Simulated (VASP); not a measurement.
# LiBe4 (Cmmm) in VASP: relaxation of cell and atoms with PBE

Aim: the relaxation of cell and atoms of LiBe4 with PBE.

All numbers are computed with VASP 6.6.1; they aren't measurements. Logs are shortened: lines on timing, memory, paths and dates and some standing lists are left out, and cuts for length are marked.

**1. The cell of the first run**

It takes space group Cmmm (No. 65, orthorhombic). The conventional cell has a = 5.241 Å, b = 6.286 Å, c = 2.388 Å, α = 90.00°, β = 90.00°, γ = 90.00°. Within 2.0 Å of Li (site symmetry mmm) lie 6 Be at 1.46 to 1.65 Å. Within 2.0 Å of Be (site symmetry m2m) lie 1 Li at 1.46 Å. Within 2.4 Å of Be (site symmetry 2mm) lie 2 Li at 1.65 Å and 7 Be at 2.20 to 2.39 Å.

The cell was generated, and may not be a known phase.

**2. Relaxation of cell and atoms, PBE**

INCAR

```
ALGO     = Normal         # electronic algorithm
EDIFF    = 1E-7           # SCF threshold, eV
EDIFFG   = -0.08          # ionic threshold
ENCUT    = 750            # plane-wave cutoff, eV
GGA      = PE             # functional
GGA_COMPAT= F            
IBRION   = 2              # ionic algorithm
ISIF     = 3              # what is computed and relaxed
ISMEAR   = 0              # smearing method
LASPH    = T              # aspherical terms in the spheres
LCHARG   = F              # write CHGCAR
LREAL    = F              # projectors in reciprocal space
LWAVE    = F              # write WAVECAR
NELM     = 120            # most SCF steps
NELMIN   = 4            
NSW      = 36             # ionic steps
PREC     = Accurate       # precision mode
SIGMA    = 0.2            # smearing width, eV
```

KPOINTS

```
k-points
0
Gamma
  4 4 7
```

POSCAR

```
LiBe4
1.0
    2.6206657200     -3.1428176000      0.0000000000
    2.6206657200      3.1428176000      0.0000000000
    0.0000000000      0.0000000000      2.3880346100
Li Be
1 4
Direct
    0.5000000000      0.5000000000      0.5000000000
    0.7327440800      0.2672559200      0.5000000000
    0.2835574700      0.2835574700      0.0000000000
    0.7164425300      0.7164425300      0.0000000000
    0.2672559200      0.7327440800      0.5000000000
```

Potentials or basis: VASP PAW PBE potentials, release 64 (Li_sv, Be).

Run with:

```bash
$ cat potpaw_PBE.64/Li_sv/POTCAR potpaw_PBE.64/Be/POTCAR > POTCAR
$ mpirun -np 1 vasp_std > vasp.out
```

OUTCAR:

```text
EDIFF = 1E-7
   EDIFFG = -0.08
   ENCUT = 750
   GGA = PE
   IBRION = 2
   ISIF = 3
   ISMEAR = 0
   LASPH = T
   LREAL = F
   NELM = 120
   NELMIN = 4
   NSW = 36
   PREC = Accurate

 ion  position               nearest neighbor table
   1  0.500  0.500  0.500-   2 1.46   5 1.46   4 1.65   3 1.65   3 1.65   4 1.65
   2  0.733  0.267  0.500-   1 1.46   3 2.20   4 2.20   3 2.20   4 2.20
   3  0.284  0.284  0.000-   1 1.65   1 1.65   5 2.20   2 2.20   2 2.20   5 2.20   4 2.27
   4  0.716  0.716  0.000-   1 1.65   1 1.65   5 2.20   2 2.20   2 2.20   5 2.20   3 2.27
   5  0.267  0.733  0.500-   1 1.46   3 2.20   4 2.20   3 2.20   4 2.20

  LATTYP: Found a base centered orthorhombic cell.
 ALAT       =     5.2413314400
 B/A-ratio  =     1.1992439845
 C/A-ratio  =     0.4556160276

  Lattice vectors:

 A1 = (   2.6206657200,  -3.1428176000,   0.0000000000)
 A2 = (   2.6206657200,   3.1428176000,   0.0000000000)
 A3 = (   0.0000000000,   0.0000000000,   2.3880346100)

Analysis of symmetry for initial positions (statically):
=====================================================================
 Subroutine PRICEL returns:
 Original cell was already a primitive cell.

 Routine SETGRP: Setting up the symmetry group for a
 base centered orthorhombic supercell.

 Subroutine GETGRP returns: Found  8 space group operations
 (whereof  8 operations were pure point group operations)
 out of a pool of  8 trial point group operations.

The static configuration has the point symmetry D_2h.

Analysis of symmetry for dynamics (positions and initial velocities):
=====================================================================
 Subroutine PRICEL returns:
 Original cell was already a primitive cell.

 Routine SETGRP: Setting up the symmetry group for a
 base centered orthorhombic supercell.

 Subroutine GETGRP returns: Found  8 space group operations
 (whereof  8 operations were pure point group operations)
 out of a pool of  8 trial point group operations.

The dynamic configuration has the point symmetry D_2h.

 Subroutine INISYM returns: Found  8 space group operations
 (whereof  8 operations are pure point group operations),
 and found     1 'primitive' translations

----------------------------------------------------------------------------------------

                                     Primitive cell

  volume of cell :      39.3370

  direct lattice vectors                    reciprocal lattice vectors
     2.620665720 -3.142817600  0.000000000     0.190791216 -0.159092911  0.000000000
     2.620665720  3.142817600  0.000000000     0.190791216  0.159092911  0.000000000
     0.000000000  0.000000000  2.388034610     0.000000000  0.000000000  0.418754400

  length of vectors
     4.092088865  4.092088865  2.388034610     0.248418684  0.248418684  0.418754400

[... 92 lines left out ...]
   ISIF   =      3    stress and relaxation
   ISYM   =      2    0-nonsym 1-usesym 2-fastsym
   POTIM  = 0.5000    time-step for ionic-motion
   TEBEG  =    0.0;   TEEND  =   0.0 temperature during run
   PSTRESS=    0.0 pullay stress
   NELECT =      11.0000    total number of electrons
   NUPDOWN=      -1.0000    fix difference up-down
   EMIN   =  10.00;   EMAX   =-10.00  energy-range for DOS
   EFERMI =   0.00;   METHOD = LEGACY
   ISMEAR =     0;   SIGMA  =   0.20  broadening in eV -4-tet -1-fermi 0-gaus
   EFERMI_NEDOS =   21; number of points for ismear=-14 and -15
   IALGO  =     38    algorithm
   IMIX   =      4    mixing-type and parameters
     AMIX     =   0.40;   BMIX     =  1.00
     AMIX_MAG =   1.60;   BMIX_MAG =  1.00
  volume/ion in A,a.u.               =       7.87        53.09
  Fermi-wavevector in a.u.,A,eV,Ry     =   1.070546  2.023038 15.593206  1.146068
  Thomas-Fermi vector in A             =   2.206259
   LORBIT       =      0    0 simple, 1 ext, 2 COOP (PROOUT), +10 PAW based schemes
   GGA     = PE    functional components
   LHFCALC =     F    Hartree Fock is set to
   AEXX    =    0.0000 exact exchange contribution
   IVDW    =     0    specifies the selected vdW correction
   LEPSILON=     F    determine dielectric tensor
   LRPA    =     F    only Hartree local field effects (RPA)
 conjugate gradient relaxation of ions
 non-spin polarized calculation
 Gauss-broadening in eV      SIGMA  =   0.20
  energy-cutoff  :      750.00
  volume of cell :       39.34
 maximum number of plane-waves:      1852
 NGX is ok and might be reduce to    40

--------------------------------------- Ionic step        1  -------------------------------------------

 number of electron      11.0000001 magnetization

 Free energy of the ion-electron system (eV)
  ---------------------------------------------------
  ext. energy  EPLUGINS =         0.00000000
  ---------------------------------------------------
  free energy    TOTEN  =        -6.63443265 eV

  energy without entropy =       -6.60759255  energy(sigma->0) =       -6.62101260

 E-fermi :   6.4987     XC(G=0): -10.3438

 val. band max:        6.4974061216   @ k =   0.5000  -0.0000   0.2857
 cond. band min:       6.5475375234   @ k =   0.5000   0.2500   0.0000
 fundamental gap:      0.0501314017
 Fermi energy:         6.4987037505

 k-point     1 :       0.0000    0.0000    0.0000
  band No.  band energies     occupation
      1     -41.4629      2.00000
      2      -3.1881      2.00000
      3       1.8937      2.00000
      4       2.5995      2.00000
      5       3.5475      2.00000
      6       3.8604      2.00000
      7       6.6942      0.16692
      8      10.7096      0.00000
      9      12.2808      0.00000
[... 386 lines left out ...]
  FREE ENERGIE OF THE ION-ELECTRON SYSTEM (eV)
  ---------------------------------------------------
  free  energy   TOTEN  =       -12.8843968285 eV

  energy  without entropy=      -12.8482018938  energy(sigma->0) =      -12.86629936

[... ionic steps 4 to 11 ...]

--------------------------------------- Ionic step       12  -------------------------------------------

 number of electron      11.0000000 magnetization

------------------------ aborting loop because EDIFF is reached ----------------------------------------
[... 73 lines left out ...]
--------------------------------------- Ionic step       14  -------------------------------------------

 number of electron      10.9999997 magnetization

 Free energy of the ion-electron system (eV)
  ---------------------------------------------------
  ext. energy  EPLUGINS =         0.00000000
  ---------------------------------------------------
  free energy    TOTEN  =       -14.23148060 eV

  energy without entropy =      -14.20543237  energy(sigma->0) =      -14.21845648

 E-fermi :   3.5273     XC(G=0):  -9.3093

 val. band max:        3.3390651156   @ k =   0.2500  -0.0000   0.4286
 cond. band min:       3.5762302781   @ k =  -0.2500   0.2500   0.1429
 fundamental gap:      0.2371651626
 Fermi energy:         3.5272613790

 k-point     1 :       0.0000    0.0000    0.0000
  band No.  band energies     occupation
      1     -42.1397      2.00000
      2      -5.1817      2.00000
      3      -0.1522      2.00000
      4      -0.0105      2.00000
      5       0.4684      2.00000
      6       0.7726      2.00000
      7       2.1490      2.00000
      8       5.4176      0.00000
      9       6.9292      0.00000
[... 308 lines left out ...]
  FREE ENERGIE OF THE ION-ELECTRON SYSTEM (eV)
  ---------------------------------------------------
  free  energy   TOTEN  =       -14.2314806031 eV

  energy  without entropy=      -14.2054323655  energy(sigma->0) =      -14.21845648

 reached required accuracy - stopping structural energy minimisation
```

OSZICAR:

```text
N       E                     dE             d eps       ncg     rms          rms(c)
DAV:   1     0.338916417523E+02    0.33892E+02   -0.59753E+03   504   0.143E+03
DAV:   2    -0.515393599088E+01   -0.39046E+02   -0.37707E+02   759   0.209E+02
DAV:   3    -0.850099926350E+01   -0.33471E+01   -0.32639E+01   696   0.540E+01
[... 138 lines left out ...]
DAV:   3    -0.142315135759E+02    0.32416E-03   -0.10873E-03   578   0.224E-01    0.847E-02
DAV:   4    -0.142314813147E+02    0.32261E-04   -0.21915E-04   946   0.999E-02    0.125E-02
DAV:   5    -0.142314810856E+02    0.22912E-06   -0.16024E-05   592   0.312E-02    0.435E-03
DAV:   6    -0.142314806722E+02    0.41338E-06   -0.15972E-06   655   0.135E-02    0.536E-04
DAV:   7    -0.142314806031E+02    0.69098E-07   -0.85602E-08   293   0.329E-03
  14 F= -.14231481E+02 E0= -.14218456E+02  d E =-.520993E-02
```

Run time: 3.4 min. Hardware: 1 thread of Intel Xeon (Emerald Rapids), shared host; peak memory 0.19 GiB.

What came out:

```yaml
Free_energy: -14.2315 eV
Relaxed_volume: 10.87 Å³/atom
Relaxed_cell: a = 4.996 Å, b = 4.996 Å, c = 2.236 Å, α = 90.00°, β = 90.00°, γ = 103.17°
Space_group_after_relaxing_to_0.1_Å: Cmmm (No. 65)
Energy_gained_by_relaxing: 1519.4 meV/atom
Ionic_steps: 14
Pressure_after_relaxing: -0.1 GPa
Largest_force_after_relaxing: 0.072 eV/Å
Band_gap_on_the_k_mesh: zero (an odd number of electrons rules out a gap without spin polarisation)
```

Forces on the atoms (eV/Å):
```
Li   0.000  0.000  0.000
Be   0.000  0.042  0.000
Be   0.072  0.000  0.000
Be  -0.072  0.000  0.000
Be   0.000 -0.042  0.000
```

Step by step:
```csv
step,energy change (eV),largest force (eV/Å),pressure (GPa),volume (Å³)
1,0.0000,7.1713,46.37,39.34
2,-6.0691,2.3312,-3.37,53.66
3,-6.2500,2.0662,-5.36,55.83
4,-6.4424,1.6235,-7.79,60.33
5,-6.4664,1.4975,-8.22,61.73
6,-7.0765,0.8719,-2.76,56.66
7,-7.2410,0.8688,3.06,53.39
8,-7.4765,0.8009,3.31,53.57
9,-7.5076,0.7196,3.70,53.58
10,-7.5744,0.2078,-1.30,56.25
11,-7.5747,0.1863,-1.02,56.08
12,-7.5870,0.1409,-0.85,55.62
13,-7.5918,0.1373,-0.62,55.12
14,-7.5970,0.0720,-0.07,54.34
```

Final structure:
```
CELL_PARAMETERS angstrom
3.10427 -3.91441 0.00000
3.10427 3.91441 0.00000
0.00000 0.00000 2.23599
ATOMIC_POSITIONS crystal
Li 0.50000 0.50000 0.50000
Be 0.79636 0.20364 0.50000
Be 0.16526 0.16526 0.00000
Be 0.83474 0.83474 0.00000
Be 0.20364 0.79636 0.50000
```

Caveat: the k points lie up to 0.40 Å⁻¹ apart in the final cell, too coarse for converged energies and pressures of a metal; the volume moved by over 15 % at a fixed basis, so the end points are rough; the relaxation stopped at a loose force limit of 0.08 eV/Å, so its end isn't a converged minimum.

The gap in the log of VASP goes by the Fermi energy; the results here count the filled bands.